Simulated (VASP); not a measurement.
Runs of VASP 6.6.1 on Y. The structure is that of space group P6_3/mmc (No. 194), or close to it. The cells are those of the table. 

| cell | smearing | gap on the mesh (eV) | pressure (GPa) |
| --- | --- | --- | --- |
| a = 3.040, b = 3.040, c = 9.757 Å, angles 90.0, 90.0, 120.0°, 4 atoms | tetrahedron | none | 43.3 |
| a = 3.605, b = 3.605, c = 11.569 Å, angles 90.0, 90.0, 120.0°, 4 atoms | fermi-dirac 0.08 eV | none | 0.0 |
| a = 3.479, b = 3.479, c = 11.180 Å, angles 90.0, 90.0, 120.0°, 4 atoms | fermi-dirac 0.08 eV | none | 4.6 |
| a = 2.656, b = 2.656, c = 8.524 Å, angles 90.0, 90.0, 120.0°, 4 atoms | fermi-dirac 0.08 eV | none | (a) |
| a = 3.040, b = 3.040, c = 9.757 Å, angles 90.0, 90.0, 120.0°, 4 atoms | fermi-dirac 0.08 eV | none | 43.3 |
| a = 2.870, b = 2.870, c = 9.124 Å, angles 90.0, 90.0, 120.0°, 4 atoms | fermi-dirac 0.08 eV | none | 76.7 |

Alike in all rows: task single point; level PBE; potentials or basis VASP PAW PBE potentials, release 64 (Y_sv); no spin polarisation; k mesh 10 × 10 × 3; cutoff (eV) 520.

Question: Fill in the values left out.

Answer: (a) 147.3.

Caveats: the cell stands under pressure (at least some runs); tetrahedron occupations give inexact forces and stress in metals (at least some runs).

A k mesh can miss the band edges, and the runs leave out spin-orbit coupling on Y.

A gap of «none» marks levels without a gap at the run's occupations.

Timing: 6 timed runs behind this (PBE single point; inputs of 4 atoms) took 27 s to 2.6 min of wall time each (median 73 s), on one MPI rank of various AMD EPYC and Intel Xeon processors. Launch command: `mpirun -np 1 vasp_std > vasp.out`. The hosts were shared with other jobs, which can slow a run.
